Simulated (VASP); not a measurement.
Al5P2, 7 atoms in the cell. It takes space group Pmmm (No. 47, orthorhombic). The conventional cell has a = 4.772 Å, b = 4.976 Å, c = 5.307 Å, α = 90.00°, β = 90.00°, γ = 90.00°. Within 3.5 Å of Al (site symmetry mm2) lie 8 Al at 2.65 to 3.00 Å and 2 P at 2.73 Å. Al (site symmetry m2m) has 6 Al at 2.47 to 3.00 Å and 4 P at 2.93 Å within 3.3 Å. Al (site symmetry mmm) has 2 P at 2.39 Å and 4 Al at 2.82 Å within 3.2 Å. Within 3.3 Å of P (site symmetry mmm) lie 2 P at 2.49 Å and 8 Al at 2.73 to 2.93 Å. Within 3.2 Å of P (site symmetry mmm) lie 6 Al at 2.39 to 2.93 Å and 2 P at 2.49 Å. The cell was generated, and may not be a known phase.

```yaml
Program: VASP 6.6.1
Task: single point
Functional: PBE
Potentials_or_basis: VASP PAW PBE potentials, release 64 (Al, P)
Cutoff: 500 eV
k_mesh: 4 × 3 × 3
Occupations: gaussian, width 0.2 eV
Spin: no spin polarisation
Dipole_correction: no
Further_INCAR_settings: ALGO = Normal; EDIFF = 1e-06; NBANDS = 22
```

Potentials or basis: VASP PAW PBE potentials, release 64 (Al, P).

Launch:

```console
$ cat potpaw_PBE.64/Al/POTCAR potpaw_PBE.64/P/POTCAR > POTCAR
$ mpirun -np 1 vasp_std > vasp.out
```

Hardware: 1 thread of AMD EPYC (Zen 4), with other jobs on the host.

Problem. How long does it take, and how much memory?

Solution. It took 30 s on 1 thread of AMD EPYC (Zen 4), on a shared host, peak memory 0.19 GiB. Counts: scf iterations 12, k points 12.
